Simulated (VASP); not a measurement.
Set up this calculation in VASP 6.6.1, as the native input.

```
Task                   : single point
Functional             : r2SCAN
Potentials or basis    : VASP PAW PBE potentials, release 64 (Mn_pv, Cu)
Cutoff                 : 520 eV
k mesh                 : 18 × 18 × 18
Occupations            : gaussian, width 0.1 eV
Spin                   : no spin polarisation
Dipole correction      : no
Further INCAR settings : ALGO = Normal; EDIFF = 1e-06; NBANDS = 19
```

Crystal: MnCu.

```
Mn Cu
1.0
    -1.88524   -1.88524   -3.69301
    -1.88524   -3.69301   -1.88524
    -3.69301   -1.88524   -1.88524
Mn Cu
1 1
Direct
  0.00000 0.00000 0.00000
  0.50000 0.50000 0.50000
```

The input as run:

POSCAR

```
MnCu
1.0
   -1.8852375568     -1.8852375568     -3.6930058161
   -1.8852375568     -3.6930058161     -1.8852375568
   -3.6930058161     -1.8852375568     -1.8852375568
Mn Cu
1 1
Direct
    0.0000000000      0.0000000000      0.0000000000
    0.5000000000      0.5000000000      0.5000000000
```

INCAR.step1

```
PREC = Accurate
ENCUT = 520
ISMEAR = 0
SIGMA = 0.1
LREAL = False
LASPH = True
NELM = 100
NBANDS = 19
GGA = PE
ALGO = Normal
EDIFF = 1E-4
LWAVE = True
LCHARG = False
```

INCAR.step2

```
PREC = Accurate
ENCUT = 520
EDIFF = 1E-6
ISMEAR = 0
SIGMA = 0.1
LREAL = False
LASPH = True
NELM = 100
ALGO = Normal
ISIF = 2
LWAVE = False
LCHARG = True
METAGGA = R2SCAN
LMIXTAU = True
LELF = True
LVHAR = True
NBANDS = 19
ISTART = 1
```

KPOINTS

```
regular mesh
0
Gamma
  18 18 18
```

Potentials or basis: VASP PAW PBE potentials, release 64 (Mn_pv, Cu).

The run is started by

```bash
$ cat potpaw_PBE.64/Mn_pv/POTCAR potpaw_PBE.64/Cu/POTCAR > POTCAR
$ cp INCAR.step1 INCAR
$ mpirun -np 1 vasp_std > vasp.out
$ cp INCAR.step2 INCAR
$ mpirun -np 1 vasp_std > vasp.out
```

Results of the run:

The pressure is -18.7 GPa and the band gap on the k mesh is zero (bands 12 and 13 overlap by 1.29 eV).

Caveat: the cell stands under tension; the PAW data sets were made with another functional, which shifts forces and pressure a little; the run has no spin polarisation.

Wall time 21 min on 1 thread of Intel(R) Xeon(R) 6975P-C (Granite Rapids) (shared host), peak memory 0.44 GiB.
